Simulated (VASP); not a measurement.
Wanted: the native input for a VASP 6.6.1 run.

| Item | Value |
| --- | --- |
| Task | single point |
| Functional | PBE |
| Potentials or basis | VASP PAW PBE potentials, release 64 (B, P) |
| Cutoff | 520 eV |
| k mesh | 10 × 10 × 10 |
| Occupations | gaussian, width 0.05 eV |
| Spin | no spin polarisation |
| Dipole correction | no |
| Further INCAR settings | ALGO = Normal; EDIFF = 1e-07; NBANDS = 11 |

The structure of BP lies in POSCAR:

```
BP
1.0
    0.0170175000      2.2690000000      2.2690000000
    2.2860175000      0.0000000000      2.2860175000
    2.2690000000      2.2690000000      0.0170175000
B P
1 1
Direct
    0.0000000000      0.0000000000      0.0000000000
    0.7500000000      0.7500000000      0.7500000000
```

This cell differs from its parent crystal: strain +0.0150 x Voigt [0, 0, 0, 0, 1, 0].

These files were run (other wordings do the same):

INCAR

```
ALGO = Normal ; EDIFF = 1E-7
ENCUT = 520 ; GGA = PE
ISIF = 2 ; ISMEAR = 0
LASPH = T ; LCHARG = F
LREAL = F ; LWAVE = F
NBANDS = 11 ; NELM = 60
PREC = Accurate ; SIGMA = 0.05
```

KPOINTS

```
k-points
0
Gamma
  10 10 10
```

Potentials or basis: VASP PAW PBE potentials, release 64 (B, P).

The run is started by

```bash
$ cat potpaw_PBE.64/B/POTCAR potpaw_PBE.64/P/POTCAR > POTCAR
$ mpirun -np 1 vasp_std > vasp.out
```

Results of the run:

* Pressure: 0.9 GPa
* Largest force: 0.109 eV/Å
* Band gap on the k mesh: 1.20 eV, indirect (least direct gap 3.23 eV)

Caveat: the cell differs from its parent crystal (strain +0.0150 x Voigt [0, 0, 0, 0, 1, 0]).

Wall time 70 s on 1 thread of AMD EPYC 7R13, with other jobs on the host, peak memory 0.13 GiB.
